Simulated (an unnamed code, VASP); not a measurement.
## Two plane-wave programs on MnV

File INCAR:

```
ALGO = Normal
EDIFF = 1E-7
EDIFFG = -0.05
ENCUT = 500
GGA_COMPAT = False
IBRION = 2
ISIF = 3
ISMEAR = 0
LASPH = True
LCHARG = False
LREAL = False
LWAVE = False
NELM = 120
NELMIN = 4
NSW = 100
PREC = Accurate
SIGMA = 0.1
```

File KPOINTS:

```
k-points
0
Gamma
  8 8 8
```

The input POSCAR:

```
MnV
1.0
    2.9000000000      0.0000000000      0.0000000000
    0.0000000000      2.9000000000      0.0000000000
    0.0000000000      0.0000000000      2.9000000000
Mn V
1 1
Direct
    0.0000000000      0.0000000000      0.0000000000
    0.5000000000      0.5000000000      0.5000000000
```

Input for the unnamed code:

```yaml
crystal:
  lattice:
    - [2.9, 0.0, 0.0]
    - [0.0, 2.9, 0.0]
    - [0.0, 0.0, 2.9]
  atoms:
    - { symbol: Mn, position: [0.0, 0.0, 0.0] }
    - { symbol: V, position: [0.5, 0.5, 0.5] }
basis:
  ecutwfc: 420
kpoints:
  mp_grid: { grid: [8, 8, 8] }
hamiltonian:
  xc: lda
scf:
  occupations: { method: gaussian, width: 0.1 }
output:
  forces: true
  stress: true
  eigenvalues: true
relax:
  adjacent_minimum: "off"
  f_tol: 0.05
  max_steps: 80
  cell: { stress_tol: 0.5 }
```

Alike in both runs: task relaxation of cell and atoms; functional LDA; k mesh 8 × 8 × 8; occupations gaussian, width 0.1 eV; no spin polarisation.

|  | VASP | unnamed code |
| --- | --- | --- |
| version | VASP 6.6.1 | unnamed code |
| potentials or method | VASP PAW LDA potentials, release 64 (Mn_pv, V_sv) | scalar-relativistic, plane waves, PAW |
| plane-wave cutoff (eV) | 500 | 420 |
| valence electrons in the cell | 26 | 28 |

|  | VASP | unnamed code | unnamed code less VASP |
| --- | --- | --- | --- |
| gap on the k mesh at the Fermi level, each at its own relaxed structure (eV) | none | none | - |
| relaxed volume (Å³/atom) | 11.13 | 11.09 | -0.041 |
| relaxed length of the cell vector where the two differ most in proportion (Å) | 2.813 | 2.810 | -0.0034 |

LDA's correlation is that of Perdew and Zunger in VASP and of Perdew and Wang (1992) in the unnamed code. A gap of «none» marks a metal or a gap that the smearing closes. VASP's potentials hold 26 valence electrons a cell and the unnamed code's 28, so a difference there can come from the potentials and not from the codes.

Time and hardware:

|  | unnamed code | VASP |
| --- | --- | --- |
| wall time | 3.8 s | not given |
| run on | 1 thread | 1 core |
| processor | Arm Neoverse V2 | Intel Xeon 8481C |
| launch command | `dft run input.yaml --threads 1 --pin off --max-ram 3072MiB --backend cpu --events-out ev --progress --plain --runs-dir out` | `mpirun -np 1 vasp_std > vasp.out` |

Each time is that of a single run on a host shared with other jobs, which can slow it. The unnamed code's time covers its whole relaxation, of 4 steps. The unnamed code was a development build.
